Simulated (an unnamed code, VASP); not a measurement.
**One calculation of SiO2, two programs**

File INCAR:

```
PREC = Accurate
ENCUT = 600
EDIFF = 1E-6
ISMEAR = 0
SIGMA = 0.05
LREAL = False
LASPH = True
NELM = 120
ALGO = Normal
ISIF = 2
LWAVE = False
LCHARG = False
GGA = PE
IVDW = 12
NBANDS = 34
GGA_COMPAT = False
```

File KPOINTS:

```
Automatic mesh
0
Gamma
  6 6 4
```

File POSCAR:

```
SiO2
1.0
    4.1798594117     -0.2458740830      0.0000000000
   -2.3028629079      3.7428014763      0.0000000000
    0.0000000000      0.0000000000      5.4226224950
Si O
3 6
Direct
    0.4662493943      0.0000000000      0.6666666667
    0.0000000000      0.4662493943      0.3333333333
    0.5337506057      0.5337506057      0.0000000000
    0.2737061067      0.4101938265      0.2200185250
    0.5898061735      0.8635122802      0.8866851916
    0.1364877198      0.7262938933      0.5533518583
    0.4101938265      0.2737061067      0.7799814750
    0.8635122802      0.5898061735      0.1133148084
    0.7262938933      0.1364877198      0.4466481417
```

Input for the unnamed code:

```yaml
crystal:
  lattice:
    - [4.1798594117, -0.245874083, 0.0]
    - [-2.3028629079, 3.7428014763, 0.0]
    - [0.0, 0.0, 5.422622495]
  atoms:
    - { symbol: Si, position: [0.4662493943, 0.0, 0.6666666667] }
    - { symbol: Si, position: [0.0, 0.4662493943, 0.3333333333] }
    - { symbol: Si, position: [0.5337506057, 0.5337506057, 0.0] }
    - { symbol: O, position: [0.2737061067, 0.4101938265, 0.220018525] }
    - { symbol: O, position: [0.5898061735, 0.8635122802, 0.8866851916] }
    - { symbol: O, position: [0.1364877198, 0.7262938933, 0.5533518583] }
    - { symbol: O, position: [0.4101938265, 0.2737061067, 0.779981475] }
    - { symbol: O, position: [0.8635122802, 0.5898061735, 0.1133148084] }
    - { symbol: O, position: [0.7262938933, 0.1364877198, 0.4466481417] }
basis:
  ecutwfc: 520.0
kpoints:
  mp_grid: { grid: [6, 6, 4] }
hamiltonian:
  xc: pbe
  pseudopotentials: { kind: paw, paw: { folder: soft_1 } }
  dispersion: d3bj
scf:
  occupations: { method: gaussian, width: 0.05 }
output:
  forces: true
  stress: true
  eigenvalues: true
```

Change from the starting cell: engineering shear strain xy -0.1000, equal normal strain along x and y -0.1500.

Alike in both runs: task single point; functional PBE; dispersion D3(BJ); k mesh 6 × 6 × 4; occupations gaussian, width 0.05 eV; no spin polarisation.

|  | VASP | unnamed code |
| --- | --- | --- |
| version | VASP 6.6.1 | unnamed code |
| potentials or method | VASP PAW PBE potentials, release 64 (Si, O) | scalar-relativistic, plane waves, PAW |
| plane-wave cutoff (eV) | 600 | 520 |
| valence electrons in the cell | 48 | 48 |

|  | VASP | unnamed code | unnamed code less VASP |
| --- | --- | --- | --- |
| gap on the k mesh at the Fermi level (eV) | 7.45 | 7.44 | -0.007 |
| least direct gap on the mesh (eV) | 7.82 | 7.80 | -0.014 |
| pressure (GPa) | 116.7 | 117.5 | +0.77 |
| traceless stress, the component that is largest in VASP (GPa) | 24.46 | 24.85 | +0.389 |
| rms of the force components (eV/Å) | 5.943 | 6.034 | +0.0911 |

Atom by atom the forces differ by 0.101 eV/Å (rms over components). Both programs put the cell under a high pressure, so it lies far from rest at this level.

Noted on VASP's run: the cell as given lies far from equilibrium.

How long it took:

|  | unnamed code | VASP |
| --- | --- | --- |
| wall time | 33 s | not given |
| run on | 2 threads | 1 core |
| processor | Arm Neoverse N1 | virtual AMD Turin |
| launch command | `dft run input.yaml --threads 2 --pin off --max-ram 4096MiB --backend cpu --events-out ev --progress --plain --runs-dir out` | `mpirun -np 1 vasp_std > vasp.out` |

Each time is that of a single run on a host shared with other jobs, which can slow it. A run may also have computed things that aren't shown. The unnamed code was a development build. These times show the scale of the cost.
